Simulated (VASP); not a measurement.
Here is a VASP 6.6.1 calculation.

File INCAR:

```
PREC = Accurate
ENCUT = 500
EDIFF = 1E-6
ISMEAR = 0
SIGMA = 0.05
LREAL = False
LASPH = True
NELM = 120
ALGO = Normal
ISIF = 2
LWAVE = False
LCHARG = False
GGA = PE
NBANDS = 17
GGA_COMPAT = False
```

File KPOINTS:

```
Automatic mesh
0
Gamma
  10 10 10
```

File POSCAR:

```
TePb
1.0
    0.0000000000      3.2403802274      3.2403802274
    3.2403802274      0.0000000000      3.2403802274
    3.2403802274      3.2403802274      0.0000000000
Te Pb
1 1
Direct
    0.5000000000      0.5000000000      0.5000000000
    0.0000000000      0.0000000000      0.0000000000
```

Potentials or basis: VASP PAW PBE potentials, release 64 (Te, Pb_d).

Run with:

```sh
$ cat potpaw_PBE.64/Te/POTCAR potpaw_PBE.64/Pb_d/POTCAR > POTCAR
$ mpirun -np 1 vasp_std > vasp.out
```

(1) Estimate the pressure.

(2) Predict the band gap on the k mesh.

## Answers

(1) 1.7 GPa.

(2) 0.75 eV.

Caveat: spin-orbit coupling is left out, which moves the levels of the heavy elements.

The PBE single point behind this (2 atoms in its input) took 34 s (wall time) on one MPI rank of Intel Xeon (Emerald Rapids). The host was shared with other jobs, which can slow a run.
